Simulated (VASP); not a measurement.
# ZrB2 (P6/mmm) in VASP: single point with PBE

Aim: the single point of ZrB2 with PBE.

Everything below comes from runs of VASP 6.6.1. Logs are shortened: lines on timing, memory, paths and dates and some standing lists are left out, and cuts for length are marked.

## (1) The cell of the first run

The structure is hexagonal, space group P6/mmm (No. 191). Conventional cell: a = 3.170 Å, b = 3.170 Å, c = 3.533 Å, α = 90.00°, β = 90.00°, γ = 120.00°. Zr (site symmetry 6/mmm) has 12 B at 2.54 Å and 8 Zr at 3.17 to 3.53 Å within 3.6 Å. Within 2.4 Å of B (site symmetry -6m2) lie 3 B at 1.83 Å.

## (2) Single point, PBE

INCAR

```
SYSTEM = ZrB2
PREC = Accurate
ENCUT = 500
EDIFF = 1E-6
ISMEAR = 0
SIGMA = 0.1
LREAL = .FALSE.
LASPH = .TRUE.
NELM = 120
ALGO = Normal
ISIF = 2
LWAVE = .FALSE.
LCHARG = .TRUE.
GGA = PE
LELF = .TRUE.
LVHAR = .TRUE.
NBANDS = 16
GGA_COMPAT = .FALSE.
```

KPOINTS

```
Automatic mesh
0
G
  24 24 20
  0 0 0
```

POSCAR

```
ZrB2
1.0
    3.1700000000      0.0000000000      0.0000000000
   -1.5850000000      2.7453005300      0.0000000000
    0.0000000000      0.0000000000      3.5330000000
Zr B
1 2
Direct
    0.0000000000      0.0000000000      0.0000000000
    0.3333333333      0.6666666667      0.5000000000
    0.6666666667      0.3333333333      0.5000000000
```

Potentials or basis: VASP PAW PBE potentials, release 64 (Zr_sv, B).

Started as:

```sh
$ cat potpaw_PBE.64/Zr_sv/POTCAR potpaw_PBE.64/B/POTCAR > POTCAR
$ mpirun -np 1 vasp_std > vasp.out
```

OUTCAR:

```text
SYSTEM = ZrB2
   PREC = Accurate
   ENCUT = 500
   EDIFF = 1E-6
   ISMEAR = 0
   LREAL = .FALSE.
   LASPH = .TRUE.
   NELM = 120
   ISIF = 2
   GGA = PE

 ion  position               nearest neighbor table
   1  0.000  0.000  0.000-   2 2.54   3 2.54   2 2.54   3 2.54   3 2.54   3 2.54   2 2.54   2 2.54
                             3 2.54   3 2.54   2 2.54   2 2.54
   2  0.333  0.667  0.500-   3 1.83   3 1.83   3 1.83   1 2.54   1 2.54   1 2.54   1 2.54   1 2.54
                             1 2.54
   3  0.667  0.333  0.500-   2 1.83   2 1.83   2 1.83   1 2.54   1 2.54   1 2.54   1 2.54   1 2.54
                             1 2.54

  LATTYP: Found a hexagonal cell.
 ALAT       =     3.1700000000
 C/A-ratio  =     1.1145110410

  Lattice vectors:

 A1 = (   3.1700000000,   0.0000000000,   0.0000000000)
 A2 = (  -1.5850000000,   2.7453005300,   0.0000000000)
 A3 = (   0.0000000000,   0.0000000000,   3.5330000000)

Analysis of symmetry for initial positions (statically):
=====================================================================
 Subroutine PRICEL returns:
 Original cell was already a primitive cell.

 Routine SETGRP: Setting up the symmetry group for a
 hexagonal supercell.

 Subroutine GETGRP returns: Found 24 space group operations
 (whereof 24 operations were pure point group operations)
 out of a pool of 24 trial point group operations.

The static configuration has the point symmetry D_6h.

Analysis of symmetry for dynamics (positions and initial velocities):
=====================================================================
 Subroutine PRICEL returns:
 Original cell was already a primitive cell.

 Routine SETGRP: Setting up the symmetry group for a
 hexagonal supercell.

 Subroutine GETGRP returns: Found 24 space group operations
 (whereof 24 operations were pure point group operations)
 out of a pool of 24 trial point group operations.

The dynamic configuration has the point symmetry D_6h.

 Subroutine INISYM returns: Found 24 space group operations
 (whereof 24 operations are pure point group operations),
 and found     1 'primitive' translations

----------------------------------------------------------------------------------------

                                     Primitive cell

  volume of cell :      30.7463

  direct lattice vectors                    reciprocal lattice vectors
     3.170000000  0.000000000  0.000000000     0.315457413  0.182129422  0.000000000
    -1.585000000  2.745300530  0.000000000     0.000000000  0.364258845  0.000000000
     0.000000000  0.000000000  3.533000000     0.000000000  0.000000000  0.283045570
[... 90 lines left out ...]
   IBRION =     -1    ionic relax: 0-MD 1-quasi-New 2-CG
   NFREE  =      0    steps in history (QN), initial steepest desc. (CG)
   ISIF   =      2    stress and relaxation
   ISYM   =      2    0-nonsym 1-usesym 2-fastsym
   POTIM  = 0.5000    time-step for ionic-motion
   TEBEG  =    0.0;   TEEND  =   0.0 temperature during run
   PSTRESS=    0.0 pullay stress
   NELECT =      18.0000    total number of electrons
   NUPDOWN=      -1.0000    fix difference up-down
   EMIN   =  10.00;   EMAX   =-10.00  energy-range for DOS
   EFERMI =   0.00;   METHOD = LEGACY
   ISMEAR =     0;   SIGMA  =   0.10  broadening in eV -4-tet -1-fermi 0-gaus
   EFERMI_NEDOS =   21; number of points for ismear=-14 and -15
   IALGO  =     38    algorithm
   IMIX   =      4    mixing-type and parameters
     AMIX     =   0.40;   BMIX     =  1.00
     AMIX_MAG =   1.60;   BMIX_MAG =  1.00
  volume/ion in A,a.u.               =      10.25        69.16
  Fermi-wavevector in a.u.,A,eV,Ry     =   1.369519  2.588016 25.518847  1.875582
  Thomas-Fermi vector in A             =   2.495387
   LORBIT       =      0    0 simple, 1 ext, 2 COOP (PROOUT), +10 PAW based schemes
   GGA     = PE    functional components
   LHFCALC =     F    Hartree Fock is set to
   AEXX    =    0.0000 exact exchange contribution
   IVDW    =     0    specifies the selected vdW correction
   LEPSILON=     F    determine dielectric tensor
   LRPA    =     F    only Hartree local field effects (RPA)
 non-spin polarized calculation
 Gauss-broadening in eV      SIGMA  =   0.10
  energy-cutoff  :      500.00
  volume of cell :       30.75
 maximum number of plane-waves:       794
 NGX is ok and might be reduce to    24

 number of electron      18.0000000 magnetization

 Free energy of the ion-electron system (eV)
  ---------------------------------------------------
  ext. energy  EPLUGINS =         0.00000000
  ---------------------------------------------------
  free energy    TOTEN  =       -24.97725884 eV

  energy without entropy =      -24.97567528  energy(sigma->0) =      -24.97646706

 E-fermi :  10.5576     XC(G=0): -12.4434

 val. band max:       10.5520574774   @ k =   0.0833   0.0417   0.3000
 cond. band min:      10.5766028013   @ k =   0.0833   0.0417   0.4000
 fundamental gap:      0.0245453239
 Fermi energy:        10.5575876481

 k-point     1 :       0.0000    0.0000    0.0000
  band No.  band energies     occupation
      1     -38.1048      2.00000
      2     -16.2924      2.00000
      3     -15.7378      2.00000
      4     -15.7378      2.00000
      5      -2.2048      2.00000
      6       7.8952      2.00000
[... 433 lines left out ...]
      3     -16.1183      2.00000
      4     -15.9609      2.00000
      5       1.4597      2.00000
      6       2.1604      2.00000
[... 8 lines left out ...]
     15      18.3918      0.00000
     16      20.4391      0.00000

 [... further k-points ...]

------------------------ aborting loop because EDIFF is reached ----------------------------------------

  FORCE on cell =-STRESS in cart. coord.  units (eV):
  Direction    XX          YY          ZZ          XY          YZ          ZX
  --------------------------------------------------------------------------------------
  -------------------------------------------------------------------------------------
  Total        0.1355420      0.1355420      0.2686356      0.0000000     -0.0000000      0.0000000
  in kB        7.0630418      7.0630418     13.9984967      0.0000000     -0.0000000      0.0000000
  external PRESSURE =       9.3748601 kB  Pullay stress =       0.0000000 kB

 VOLUME and BASIS-vectors are now :
 -----------------------------------------------------------------------------
  energy-cutoff  :      500.00
  volume of cell :       30.75
      direct lattice vectors                 reciprocal lattice vectors
     3.170000000  0.000000000  0.000000000     0.315457413  0.182129422  0.000000000
    -1.585000000  2.745300530  0.000000000     0.000000000  0.364258845  0.000000000
     0.000000000  0.000000000  3.533000000     0.000000000  0.000000000  0.283045570

 POSITION                                       TOTAL-FORCE (eV/Angst)
 -----------------------------------------------------------------------------------
      0.00000      0.00000      0.00000        -0.000000      0.000000      0.000000
     -0.00000      1.83020      1.76650         0.000000      0.000000      0.000000
      1.58500      0.91510      1.76650        -0.000000      0.000000      0.000000
 -----------------------------------------------------------------------------------
    total drift:                               -0.000000      0.000000      0.000000

  FREE ENERGIE OF THE ION-ELECTRON SYSTEM (eV)
  ---------------------------------------------------
  free  energy   TOTEN  =       -24.9772588418 eV

  energy  without entropy=      -24.9756752779  energy(sigma->0) =      -24.97646706
```

OSZICAR:

```text
N       E                     dE             d eps       ncg     rms          rms(c)
DAV:   1     0.991983385981E+02    0.99198E+02   -0.94898E+03 21480   0.109E+03
DAV:   2    -0.236793730404E+02   -0.12288E+03   -0.11819E+03 28272   0.285E+02
DAV:   3    -0.276011691573E+02   -0.39218E+01   -0.39068E+01 32768   0.437E+01
DAV:   4    -0.276567659552E+02   -0.55597E-01   -0.55585E-01 26592   0.481E+00
DAV:   5    -0.276580181585E+02   -0.12522E-02   -0.12522E-02 32120   0.476E-01    0.215E+01
DAV:   6    -0.250224756800E+02    0.26355E+01   -0.58924E+00 28000   0.161E+01    0.865E+00
DAV:   7    -0.249783702836E+02    0.44105E-01   -0.60353E-01 29688   0.489E+00    0.318E+00
DAV:   8    -0.249815733221E+02   -0.32030E-02   -0.95369E-02 25920   0.247E+00    0.398E-01
DAV:   9    -0.249775953782E+02    0.39779E-02   -0.20316E-02 26792   0.105E+00    0.215E-01
DAV:  10    -0.249772521953E+02    0.34318E-03   -0.18114E-03 25192   0.386E-01    0.349E-02
DAV:  11    -0.249772610270E+02   -0.88316E-05   -0.63000E-05 27912   0.759E-02    0.113E-02
DAV:  12    -0.249772587943E+02    0.22326E-05   -0.27141E-06 24120   0.139E-02    0.588E-03
DAV:  13    -0.249772588418E+02   -0.47484E-07   -0.24925E-07 14040   0.480E-03
   1 F= -.24977259E+02 E0= -.24976467E+02  d E =-.158356E-02
```

Run time: 2.9 min. Hardware: 1 thread of Intel Xeon (Emerald Rapids), shared host; peak memory 0.39 GiB.

What came out:

* Free energy: -24.9773 eV
* Pressure: 0.9 GPa
* Band gap on the k mesh: zero (bands 9 and 10 overlap by 1.22 eV)

Levels at points of the mesh, in eV from the Fermi level:
| k point | band 5 | band 6 | band 7 | band 8 | band 9 | band 10 | band 11 | band 12 | band 13 | band 14 |
| --- | --- | --- | --- | --- | --- | --- | --- | --- | --- | --- |
| (0.00, 0.00, 0.00) | -12.76 | -2.66 | -2.66 | -2.61 | -2.38 | 3.37 | 3.37 | 4.15 | 4.15 | 4.83 |
| (0.50, 0.00, 0.00) | -8.99 | -8.55 | -3.93 | -3.09 | -2.71 | 2.20 | 2.27 | 4.89 | 4.96 | 6.49 |
| (0.00, 0.00, 0.50) | -10.73 | -6.99 | -1.00 | -1.00 | 0.30 | 0.30 | 0.75 | 0.75 | 1.80 | 5.01 |
| (0.50, 0.00, 0.50) | -9.96 | -7.03 | -4.64 | -4.16 | -2.04 | 3.71 | 4.04 | 5.27 | 6.20 | 6.44 |

The gap in the log of VASP goes by the Fermi energy; the results here count the filled bands.